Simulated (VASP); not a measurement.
# Co4Si8H (a cell with a defect) in VASP: relaxation of the atoms with PBE

Aim: the relaxation of the atoms of Co4Si8H (a cell with a defect) with PBE.

Program: VASP 6.6.1. These are calculated values, not measurements. Logs are shortened: lines on timing, memory, paths and dates and some standing lists are left out, and cuts for length are marked.

## (1) The cell of the first run

The cell holds a defect, 13 atoms: a = 5.360 Å, b = 5.360 Å, c = 5.360 Å, α = 90.00°, β = 90.00°, γ = 90.00°.

## (2) Relaxation of the atoms, PBE

Contents of INCAR:

```
SYSTEM = Co4Si8H
ALGO = Normal
EDIFF = 1E-7
EDIFFG = -0.02
ENCUT = 510
GGA = PE
GGA_COMPAT = .False.
IBRION = 2
ISIF = 2
ISMEAR = 1
LASPH = .True.
LCHARG = .False.
LREAL = .False.
LWAVE = .False.
NELM = 120
NELMIN = 4
NSW = 90
PREC = Accurate
SIGMA = 0.1
```

Contents of KPOINTS:

```
k-points
0
Gamma
  3 3 3
  0 0 0
```

Contents of POSCAR:

```
Co4Si8H
1.0
    5.3602887400      0.0000000000      0.0000000000
    0.0000000000      5.3602887400      0.0000000000
    0.0000000000      0.0000000000      5.3602887400
Co Si H
4 8 1
Direct
    0.0000000000      0.0000000000      0.0000000000
    0.0000000000      0.5000000000      0.5000000000
    0.5000000000      0.0000000000      0.5000000000
    0.5000000000      0.5000000000      0.0000000000
    0.2500000000      0.2500000000      0.7500000000
    0.2500000000      0.7500000000      0.2500000000
    0.7500000000      0.2500000000      0.2500000000
    0.7500000000      0.7500000000      0.7500000000
    0.2500000000      0.2500000000      0.2500000000
    0.2500000000      0.7500000000      0.7500000000
    0.7500000000      0.2500000000      0.7500000000
    0.7500000000      0.7500000000      0.2500000000
    0.5000000000      0.5000000000      0.5000000000
```

Potentials or basis: VASP PAW PBE potentials, release 64 (Co_sv, Si, H).

Started as:

```bash
$ cat potpaw_PBE.64/Co_sv/POTCAR potpaw_PBE.64/Si/POTCAR potpaw_PBE.64/H/POTCAR > POTCAR
$ mpirun -np 1 vasp_std > vasp.out
```

OUTCAR:

```text
SYSTEM = Co4Si8H
   EDIFF = 1E-7
   EDIFFG = -0.02
   ENCUT = 510
   GGA = PE
   IBRION = 2
   ISIF = 2
   ISMEAR = 1
   LASPH = .True.
   LREAL = .False.
   NELM = 120
   NELMIN = 4
   NSW = 90
   PREC = Accurate

 ion  position               nearest neighbor table
   1  0.000  0.000  0.000-   5 2.32   6 2.32   7 2.32   8 2.32   9 2.32  10 2.32  11 2.32  12 2.32

   2  0.000  0.500  0.500-   5 2.32   6 2.32   7 2.32   8 2.32   9 2.32  10 2.32  11 2.32  12 2.32

   3  0.500  0.000  0.500-   5 2.32   6 2.32   7 2.32   8 2.32   9 2.32  10 2.32  11 2.32  12 2.32

   4  0.500  0.500  0.000-   5 2.32   6 2.32   7 2.32   8 2.32   9 2.32  10 2.32  11 2.32  12 2.32

   5  0.250  0.250  0.750-   1 2.32   2 2.32   3 2.32   4 2.32   9 2.68  10 2.68  11 2.68   9 2.68
                            10 2.68  11 2.68
   6  0.250  0.750  0.250-   1 2.32   2 2.32   3 2.32   4 2.32   9 2.68  10 2.68  12 2.68  10 2.68
                             9 2.68  12 2.68
   7  0.750  0.250  0.250-   1 2.32   2 2.32   3 2.32   4 2.32   9 2.68  11 2.68  12 2.68  11 2.68
                            12 2.68   9 2.68
   8  0.750  0.750  0.750-   1 2.32   2 2.32   3 2.32   4 2.32  10 2.68  11 2.68  12 2.68  12 2.68
                            11 2.68  10 2.68
   9  0.250  0.250  0.250-   1 2.32   2 2.32   3 2.32   4 2.32   5 2.68   6 2.68   7 2.68   5 2.68
                             6 2.68   7 2.68
  10  0.250  0.750  0.750-   1 2.32   2 2.32   3 2.32   4 2.32   5 2.68   6 2.68   8 2.68   6 2.68
                             5 2.68   8 2.68
  11  0.750  0.250  0.750-   1 2.32   2 2.32   3 2.32   4 2.32   5 2.68   7 2.68   8 2.68   7 2.68
                             8 2.68   5 2.68
  12  0.750  0.750  0.250-   1 2.32   2 2.32   3 2.32   4 2.32   6 2.68   7 2.68   8 2.68   8 2.68
                             7 2.68   6 2.68
  13  0.500  0.500  0.500-

  LATTYP: Found a simple cubic cell.
 ALAT       =     5.3602887400

  Lattice vectors:

 A1 = (   5.3602887400,   0.0000000000,   0.0000000000)
 A2 = (   0.0000000000,   5.3602887400,   0.0000000000)
 A3 = (   0.0000000000,   0.0000000000,   5.3602887400)

Analysis of symmetry for initial positions (statically):
=====================================================================
 Subroutine PRICEL returns:
 Original cell was already a primitive cell.

 Routine SETGRP: Setting up the symmetry group for a
 simple cubic supercell.

 Subroutine GETGRP returns: Found 48 space group operations
 (whereof 48 operations were pure point group operations)
 out of a pool of 48 trial point group operations.

The static configuration has the point symmetry O_h .

Analysis of symmetry for dynamics (positions and initial velocities):
=====================================================================
 Subroutine PRICEL returns:
 Original cell was already a primitive cell.

 Routine SETGRP: Setting up the symmetry group for a
 simple cubic supercell.

 Subroutine GETGRP returns: Found 48 space group operations
 (whereof 48 operations were pure point group operations)
 out of a pool of 48 trial point group operations.

The dynamic configuration has the point symmetry O_h .

 Subroutine INISYM returns: Found 48 space group operations
 (whereof 48 operations are pure point group operations),
 and found     1 'primitive' translations

----------------------------------------------------------------------------------------

                                     Primitive cell

  volume of cell :     154.0155

  direct lattice vectors                    reciprocal lattice vectors
     5.360288740  0.000000000  0.000000000     0.186557114  0.000000000  0.000000000
     0.000000000  5.360288740  0.000000000     0.000000000  0.186557114  0.000000000
     0.000000000  0.000000000  5.360288740     0.000000000  0.000000000  0.186557114

  length of vectors
     5.360288740  5.360288740  5.360288740     0.186557114  0.186557114  0.186557114

  position of ions in fractional coordinates (direct lattice)
     0.000000000  0.000000000  0.000000000
     0.000000000  0.500000000  0.500000000
     0.500000000  0.000000000  0.500000000
     0.500000000  0.500000000  0.000000000
     0.250000000  0.250000000  0.750000000
     0.250000000  0.750000000  0.250000000
     0.750000000  0.250000000  0.250000000
     0.750000000  0.750000000  0.750000000
     0.250000000  0.250000000  0.250000000
     0.250000000  0.750000000  0.750000000
     0.750000000  0.250000000  0.750000000
     0.750000000  0.750000000  0.250000000
     0.500000000  0.500000000  0.500000000

  ion indices of the primitive-cell ions
   primitive index   ion index
                 1           1
                 2           2
                 3           3
                 4           4
                 5           5
                 6           6
                 7           7
                 8           8
                 9           9
                10          10
                11          11
                12          12
                13          13

----------------------------------------------------------------------------------------

 KPOINTS: k-points

Automatic generation of k-mesh.
 Grid dimensions read from file:
 generate k-points for:    3    3    3

 Generating k-lattice:

  Cartesian coordinates                     Fractional coordinates (reciprocal lattice)
     0.062185705  0.000000000  0.000000000     0.333333333  0.000000000  0.000000000
     0.000000000  0.062185705  0.000000000     0.000000000  0.333333333  0.000000000
     0.000000000  0.000000000  0.062185705     0.000000000  0.000000000  0.333333333

  Length of vectors
     0.062185705  0.062185705  0.062185705

  Shift w.r.t. Gamma in fractional coordinates (k-lattice)
     0.000000000  0.000000000  0.000000000

 Subroutine IBZKPT returns following result:
 ===========================================

 Found      4 irreducible k-points:

 Following reciprocal coordinates:
            Coordinates               Weight
  0.000000  0.000000  0.000000      1.000000
  0.333333  0.000000  0.000000      6.000000
  0.333333  0.333333  0.000000     12.000000
  0.333333  0.333333  0.333333      8.000000
   k-points           NKPTS =      4   k-points in BZ     NKDIM =      4   number of bands    NBANDS=     60
   number of dos      NEDOS =    301   number of ions     NIONS =     13
   total plane-waves  NPLWV =  64000
   dimension x,y,z NGX =    40 NGY =   40 NGZ =   40
   dimension x,y,z NGXF=    80 NGYF=   80 NGZF=   80
   ions per type =               4   8   1
   NGX,Y,Z   is equivalent  to a cutoff of  12.41, 12.41, 12.41 a.u.
   NGXF,Y,Z  is equivalent  to a cutoff of  24.81, 24.81, 24.81 a.u.
 SYSTEM =  Co4Si8H
   PREC   = accura    normal or accurate (medium, high low for compatibility)
   ISTART =      0    job   : 0-new  1-cont  2-samecut
   ICHARG =      2    charge: 1-file 2-atom 10-const
   ISPIN  =      1    spin polarized calculation?
   LNONCOLLINEAR =      F non collinear calculations
   LSORBIT =      F    spin-orbit coupling
   LASPH  =      T    aspherical Exc in radial PAW
   ENCUT  =  510.0 eV  37.48 Ry    6.12 a.u.   9.87  9.87  9.87*2*pi/ulx,y,z
   NELM   =    120;   NELMIN=  4; NELMDL= -5     # of ELM steps
   EDIFF  = 0.1E-06   stopping-criterion for ELM
   LREAL  =      F    real-space projection
   EDIFFG = -.2E-01   stopping-criterion for IOM
   NSW    =     90    number of steps for IOM
   IBRION =      2    ionic relax: 0-MD 1-quasi-New 2-CG
   NFREE  =      1    steps in history (QN), initial steepest desc. (CG)
   ISIF   =      2    stress and relaxation
   ISYM   =      2    0-nonsym 1-usesym 2-fastsym
   POTIM  = 0.5000    time-step for ionic-motion
   TEBEG  =    0.0;   TEEND  =   0.0 temperature during run
   PSTRESS=    0.0 pullay stress
   NELECT =     101.0000    total number of electrons
   NUPDOWN=      -1.0000    fix difference up-down
   EMIN   =  10.00;   EMAX   =-10.00  energy-range for DOS
   EFERMI =   0.00;   METHOD = LEGACY
   ISMEAR =     1;   SIGMA  =   0.10  broadening in eV -4-tet -1-fermi 0-gaus
   EFERMI_NEDOS =   21; number of points for ismear=-14 and -15
   IALGO  =     38    algorithm
   IMIX   =      4    mixing-type and parameters
     AMIX     =   0.40;   BMIX     =  1.00
     AMIX_MAG =   1.60;   BMIX_MAG =  1.00
  volume/ion in A,a.u.               =      11.85        79.95
  Fermi-wavevector in a.u.,A,eV,Ry     =   1.422308  2.687773 27.524057  2.022961
  Thomas-Fermi vector in A             =   2.543026
   LORBIT       =      0    0 simple, 1 ext, 2 COOP (PROOUT), +10 PAW based schemes
   GGA     = PE    functional components
   LHFCALC =     F    Hartree Fock is set to
   AEXX    =    0.0000 exact exchange contribution
   IVDW    =     0    specifies the selected vdW correction
   LEPSILON=     F    determine dielectric tensor
   LRPA    =     F    only Hartree local field effects (RPA)
 conjugate gradient relaxation of ions
 non-spin polarized calculation
 Methfessel and Paxton  Order N= 1 SIGMA  =   0.10
  energy-cutoff  :      510.00
  volume of cell :      154.02
 maximum number of plane-waves:      4032
 NGX is ok and might be reduce to    40
   NGX = 19   NGY = 19   NGZ = 19

--------------------------------------- Ionic step        1  -------------------------------------------

 number of electron     101.0000245 magnetization

 Free energy of the ion-electron system (eV)
  ---------------------------------------------------
  ext. energy  EPLUGINS =         0.00000000
  ---------------------------------------------------
  free energy    TOTEN  =       -78.66138090 eV

  energy without entropy =      -78.66911159  energy(sigma->0) =      -78.66395780

------------------------ aborting loop because EDIFF is reached ----------------------------------------

  FORCE on cell =-STRESS in cart. coord.  units (eV):
  Direction    XX          YY          ZZ          XY          YZ          ZX
  --------------------------------------------------------------------------------------
  -------------------------------------------------------------------------------------
  Total        0.9497862      0.9497862      0.9497862      0.0000000      0.0000000     -0.0000000
  in kB        9.8803403      9.8803403      9.8803403      0.0000000      0.0000000     -0.0000000
  external PRESSURE =       9.8803403 kB  Pullay stress =       0.0000000 kB
[... 79 lines left out ...]
  energy  without entropy=      -78.6716307972  energy(sigma->0) =      -78.66710464

--------------------------------------- Ionic step        3  -------------------------------------------

 number of electron     101.0000244 magnetization

 Free energy of the ion-electron system (eV)
  ---------------------------------------------------
  ext. energy  EPLUGINS =         0.00000000
  ---------------------------------------------------
  free energy    TOTEN  =       -78.66553200 eV

  energy without entropy =      -78.67165975  energy(sigma->0) =      -78.66757459

 E-fermi :  10.5652     XC(G=0): -11.9770

 val. band max:       10.4819347334   @ k =   0.3333   0.3333   0.0000
 cond. band min:      10.5996187630   @ k =   0.0000   0.0000   0.0000
 fundamental gap:      0.1176840296
 Fermi energy:        10.5652437774

 k-point     1 :       0.0000    0.0000    0.0000
  band No.  band energies     occupation
      1     -83.9911      2.00000
      2     -83.9910      2.00000
      3     -83.9910      2.00000
      4     -83.9444      2.00000
      5     -47.2981      2.00000
      6     -47.2981      2.00000
[... 281 lines left out ...]
  FREE ENERGIE OF THE ION-ELECTRON SYSTEM (eV)
  ---------------------------------------------------
  free  energy   TOTEN  =       -78.6655320047 eV

  energy  without entropy=      -78.6716597492  energy(sigma->0) =      -78.66757459

 reached required accuracy - stopping structural energy minimisation
```

It took 1.8 min on 1 thread of AMD EPYC 7R13 (Zen 3), shared host; peak memory 0.22 GiB.

What came out:

| Property | Result |
| --- | --- |
| Free energy | -78.6655 eV |
| Energy gained by relaxing | 0.3 meV/atom |
| Ionic steps | 3 |
| Pressure after relaxing | 1.0 GPa |
| Band gap on the k mesh | zero (an odd number of electrons rules out a gap without spin polarisation) |

Step by step:
| step | energy change (eV) | largest force (eV/Å) | pressure (GPa) |
| --- | --- | --- | --- |
| 1 | 0.0000 | 0.1130 | 0.99 |
| 2 | -0.0035 | 0.0459 | 0.99 |
| 3 | -0.0042 | 0.0005 | 1.01 |

Final structure:
```cif
data_structure
_symmetry_space_group_name_H-M 'P 1'
_symmetry_Int_Tables_number 1
_cell_length_a 5.3603
_cell_length_b 5.3603
_cell_length_c 5.3603
_cell_angle_alpha 90.000
_cell_angle_beta 90.000
_cell_angle_gamma 90.000
_cell_volume 154.02
loop_
_atom_site_label
_atom_site_type_symbol
_atom_site_fract_x
_atom_site_fract_y
_atom_site_fract_z
_atom_site_occupancy
Co1 Co 0.00000 0.00000 0.00000 1
Co2 Co 0.00000 0.50000 0.50000 1
Co3 Co 0.50000 0.00000 0.50000 1
Co4 Co 0.50000 0.50000 0.00000 1
Si1 Si 0.25099 0.25099 0.74901 1
Si2 Si 0.25099 0.74901 0.25099 1
Si3 Si 0.74901 0.25099 0.25099 1
Si4 Si 0.74901 0.74901 0.74901 1
Si5 Si 0.25099 0.25099 0.25099 1
Si6 Si 0.25099 0.74901 0.74901 1
Si7 Si 0.74901 0.25099 0.74901 1
Si8 Si 0.74901 0.74901 0.25099 1
H1 H 0.50000 0.50000 0.50000 1
```

Caveat: the k points lie up to 0.39 Å⁻¹ apart, too coarse for converged energies and pressures of a metal; the run has no spin polarisation. Spin polarisation is off, so any magnetic state and its effect on volume and gap are missing.

The gap in the log of VASP goes by the Fermi energy; the results here count the filled bands.